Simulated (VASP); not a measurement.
Write the native input for VASP 6.6.1 that does the following.

```yaml
Task: single point
Functional: PBE
Potentials_or_basis: VASP PAW PBE potentials, release 64 (Si, Mo_sv)
Cutoff: 520 eV
k_mesh: 12 × 12 × 16
Occupations: fermi-dirac, width 0.03 eV
Spin: no spin polarisation
Dipole_correction: no
Further_INCAR_settings: ALGO = Normal; EDIFF = 1e-06; NBANDS = 18; ISYM = 0
```

The structure of Si2Mo lies in POSCAR:

```
Si2Mo
1.0
   -1.5673377739      1.5673377739      3.8502632003
    1.5673377739     -1.5673377739      3.8502632003
    1.5673377739      1.5673377739     -3.8502632003
Si Mo
2 1
Direct
    0.3330000000      0.3330000000      0.0000000000
    0.6670000000      0.6670000000      0.0000000000
    0.0000000000      0.0000000000      0.0000000000
```

The input as run:

INCAR

```
ALGO = Normal ; EDIFF = 1E-6
ENCUT = 520 ; GGA = PE
ISIF = 2 ; ISMEAR = -1
ISYM = 0 ; LASPH = T
LCHARG = T ; LELF = T
LREAL = F ; LVHAR = T
LWAVE = F ; NBANDS = 18
NELM = 100 ; PREC = Accurate
SIGMA = 0.03
```

KPOINTS

```
k-points
0
Gamma
  12 12 16
```

Potentials or basis: VASP PAW PBE potentials, release 64 (Si, Mo_sv).

Run with:

```sh
$ cat potpaw_PBE.64/Si/POTCAR potpaw_PBE.64/Mo_sv/POTCAR > POTCAR
$ mpirun -np 1 vasp_std > vasp.out
```

It gave:

The pressure is 17.9 GPa, the largest force is 0.175 eV/Å and the band gap on the k mesh is zero (bands 11 and 12 overlap by 1.03 eV).

Caveat: the cell stands under pressure.

It took 25 min on 1 thread of AMD EPYC 7R13 (shared host), peak memory 0.81 GiB.
